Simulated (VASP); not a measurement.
Set up this calculation in VASP 6.6.1, as the native input.

```yaml
Task: single point
Functional: PBE
Potentials_or_basis: VASP PAW PBE potentials, release 64 (In_d, Sb)
Cutoff: 520 eV
k_mesh: 4 × 4 × 4
Occupations: gaussian, width 0.1 eV
Spin: no spin polarisation
Dipole_correction: no
Further_INCAR_settings: ALGO = Normal; EDIFF = 1e-06; NBANDS = 30
```

The structure of In3Sb lies in POSCAR:

```
In3Sb
1.0
   -3.2958343300      3.2958343300      3.2958343300
    3.2958343300     -3.2958343300      3.2958343300
    3.2958343300      3.2958343300     -3.2958343300
In Sb
3 1
Direct
    0.0000000000      0.5000000000      0.5000000000
    0.5000000000      0.0000000000      0.5000000000
    0.5000000000      0.5000000000      0.0000000000
    0.0000000000      0.0000000000      0.0000000000
```

The input as run:

INCAR

```
ALGO = Normal
EDIFF = 1E-6
ENCUT = 520
GGA = PE
ISIF = 2
ISMEAR = 0
LASPH = True
LCHARG = False
LREAL = False
LWAVE = False
NBANDS = 30
NELM = 100
PREC = Accurate
SIGMA = 0.1
```

KPOINTS

```
k-points
0
Gamma
  4 4 4
```

Potentials or basis: VASP PAW PBE potentials, release 64 (In_d, Sb).

Run with:

```bash
$ cat potpaw_PBE.64/In_d/POTCAR potpaw_PBE.64/Sb/POTCAR > POTCAR
$ mpirun -np 1 vasp_std > vasp.out
```

It gave:

The pressure is -4.5 GPa and the band gap on the k mesh is zero (band 22 reaches 5.03 eV, above the bottom of band 23 at 3.88 eV).

Caveat: spin-orbit coupling is left out, which moves the levels of the heavy elements.

Wall time 27 s on 1 thread of AMD EPYC 7R13 Processor (Zen 3) (shared host), peak memory 0.22 GiB.
